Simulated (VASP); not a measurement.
Here is a VASP 6.6.1 calculation.

Contents of POSCAR:

```
TiTe2
1.0
    3.7880872521      0.0000000000      0.0000000000
   -1.8940436261      3.2805797921      0.0000000000
    0.0000000000      0.0000000000     31.0348229728
Ti Te
1 2
Direct
    0.0000000000      0.0000000000      0.2899968209
    0.3333333333      0.6666666667      0.3450342379
    0.6666666667      0.3333333333      0.2349594039
```

Contents of INCAR.step1:

```
SYSTEM = TiTe2
ALGO = Normal ; DIPOL = 0.5 0.5 0.290
EDIFF = 1E-4 ; ENCUT = 520
GGA = PE ; IDIPOL = 3
ISMEAR = -1 ; LASPH = .True.
LCHARG = .False. ; LDIPOL = .True.
LREAL = .False. ; LWAVE = .True.
NBANDS = 19 ; NELM = 60
PREC = Accurate ; SIGMA = 0.02
```

INCAR.step2

```
SYSTEM = TiTe2
ALGO = Normal ; DIPOL = 0.5 0.5 0.290
EDIFF = 1E-7 ; ENCUT = 520
IDIPOL = 3 ; ISIF = 2
ISMEAR = -1 ; ISTART = 1
LASPH = .True. ; LCHARG = .False.
LDIPOL = .True. ; LMIXTAU = .True.
LREAL = .False. ; LWAVE = .False.
METAGGA = R2SCAN ; NBANDS = 19
NELM = 60 ; PREC = Accurate
SIGMA = 0.02
```

Contents of KPOINTS:

```
k-points
0
Gamma
  12 12 1
  0 0 0
```

Potentials or basis: VASP PAW PBE potentials, release 64 (Ti_sv, Te).

Command:

```console
$ cat potpaw_PBE.64/Ti_sv/POTCAR potpaw_PBE.64/Te/POTCAR > POTCAR
$ cp INCAR.step1 INCAR
$ mpirun -np 1 vasp_std > vasp.out
$ cp INCAR.step2 INCAR
$ mpirun -np 1 vasp_std > vasp.out
```

Problem. Estimate the largest force.

Solution. 0.020 eV/Å.

Problem. What does it give for the band gap on the k mesh?

Solution. Zero (band 12 reaches -2.15 eV, above the bottom of band 13 at -2.58 eV).

Forces on the atoms (eV/Å):
```
Ti   0.000  0.000  0.000
Te   0.000  0.000  0.020
Te   0.000  0.000 -0.020
```

Caveat: the PAW data sets were made with another functional, which shifts forces and pressure a little; spin-orbit coupling is left out, which moves the levels of the heavy elements.

The r2SCAN single point behind this (3 atoms in its input) needed 8.2 min (wall time) on one MPI rank of Intel Xeon 6975P-C (Granite Rapids). The host was shared with other jobs.
